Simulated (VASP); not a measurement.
A run of VASP 6.6.1:

Contents of INCAR:

```
  PREC = Accurate
  ENCUT = 600
  EDIFF = 1E-6
  ISMEAR = -1
  SIGMA = 0.05
  LREAL = False
  LASPH = True
  NELM = 200
  ALGO = Normal
  ISIF = 2
  LWAVE = False
  LCHARG = True
  ISPIN = 2
  MAGMOM = 1.721 1.771 1.771
  LORBIT = 11
  LMAXMIX = 4
  GGA = RE
  LELF = True
  LVHAR = True
  NBANDS = 24
  GGA_COMPAT = False
```

KPOINTS

```
Automatic mesh
0
Gamma
  10 10 14
```

POSCAR

```
Co
1.0
    4.0418112013      0.0000000000      0.0000000000
   -2.0209056007      3.5003111776      0.0000000000
    0.0000000000      0.0000000000      2.4865363647
Co
3
Direct
    1.0000000000      1.0000000000      0.0000000000
    0.3333333333      0.6666666667      0.5000000000
    0.6666666667      0.3333333333      0.5000000000
```

Potentials or basis: VASP PAW PBE potentials, release 64 (Co).

Command:

```sh
$ cat potpaw_PBE.64/Co/POTCAR > POTCAR
$ mpirun -np 1 vasp_std > vasp.out
```

Hardware: 1 thread of Oxide Virtual Turin-like Processor (shared host).

Estimate the wall time of this run.

It took 3 min on 1 thread of Oxide Virtual Turin-like Processor (shared host), peak memory 0.25 GiB. Counts: scf iterations 17, k points 112.
